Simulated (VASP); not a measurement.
TaO2F, 16 atoms in the cell. The typed cell holds 16 atoms: a = 5.741 Å, b = 5.741 Å, c = 7.926 Å, α = 90.00°, β = 90.00°, γ = 90.00°.  This cell differs from its parent crystal: dynamics (nvt langevin) at 1800 K, volume x 1.06, from the last frame before.

| Item | Value |
| --- | --- |
| Program | VASP 6.6.1 |
| Task | single point |
| Functional | PBEsol |
| Potentials or basis | VASP PAW PBE potentials, release 64 (Ta_pv, O, F) |
| Cutoff | 520 eV |
| k mesh | 2 × 2 × 2, shifted |
| Occupations | fermi-dirac, width 0.1551 eV |
| Spin | no spin polarisation |
| Dipole correction | no |
| Further INCAR settings | LREAL = Auto; ALGO = Normal; EDIFF = 1e-07; NBANDS = 74 |

Potentials or basis: VASP PAW PBE potentials, release 64 (Ta_pv, O, F).

The run is started by

```bash
$ cat potpaw_PBE.64/Ta_pv/POTCAR potpaw_PBE.64/O/POTCAR potpaw_PBE.64/F/POTCAR > POTCAR
$ mpirun -np 1 vasp_std > vasp.out
```

Hardware: 1 thread of Intel(R) Xeon(R) Platinum 8488C (Sapphire Rapids), on a shared host.

**Question.** How long does it take, and how much memory?

**Answer.** It took 2.7 min on 1 thread of Intel(R) Xeon(R) Platinum 8488C (Sapphire Rapids), with other jobs on the host, peak memory 0.37 GiB. Counts: scf iterations 19, k points 4.
